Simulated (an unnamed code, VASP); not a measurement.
One calculation of Al3BSb2, two programs

```xyz
6
Lattice="3.7200 0.0000 0.0000 -1.8600 3.2216 0.0000 0.0000 0.0000 9.1100" Properties=species:S:1:pos:R:3 pbc="T T T"
Al    1.8600    1.0739    8.3511
Al    0.0000    0.0000    2.2775
Al    0.0000    2.1477    5.3139
B     0.0000    0.0000    0.0000
Sb    1.8600    1.0739    6.0736
Sb    0.0000    2.1477    3.0364
```

Alike in both runs: task relaxation of cell and atoms; functional PBE; k mesh 5 × 5 × 2; occupations gaussian, width 0.2 eV; no spin polarisation.

|  | VASP | unnamed code |
| --- | --- | --- |
| version | VASP 6.6.1 | unnamed code |
| potentials or method | VASP PAW PBE potentials, release 64 (Al, B, Sb), cutoff 500 eV | scalar-relativistic, plane waves, PAW |
| valence electrons in the cell | 22 | 42 |

VASP gave:

```
gap on the k mesh at the Fermi level, each at its own relaxed structure (eV) : none
relaxed volume (Å³/atom)                                                     : 23.56
relaxed cell length with the largest relative difference (Å)                 : 10.759
```

Task: Estimate the unnamed code's values.

Result: gap on the k mesh at the Fermi level, each at its own relaxed structure (eV): none; relaxed volume (Å³/atom): 23.40; relaxed cell length with the largest relative difference (Å): 10.537.

A gap of «none» marks a metal or a gap that the smearing closes. VASP's potentials hold 22 valence electrons a cell and the unnamed code's 42, so a difference there can come from the potentials and not from the codes.

The k mesh is coarse, so the values compare programs but aren't converged. Spin-orbit coupling is off throughout. Noted on VASP's run: the volume moved by over 15 %.

Cost of the runs:

|  | VASP | unnamed code |
| --- | --- | --- |
| wall time | not given | 9.5 s |
| run on | 1 core | 1 thread |
| processor | AMD EPYC 9R45 (Zen 5) | AMD EPYC 9R45 (Zen 5) |
| launch command | `mpirun -np 1 vasp_std > vasp.out` | `dft run input.yaml --threads 1 --pin off --max-ram 2560MiB --backend cpu --events-out ev --progress --plain --runs-dir out` |

Each run was timed once on a shared host, so it is rough. The unnamed code's time covers its whole relaxation, of 8 steps. The unnamed code was a development build.
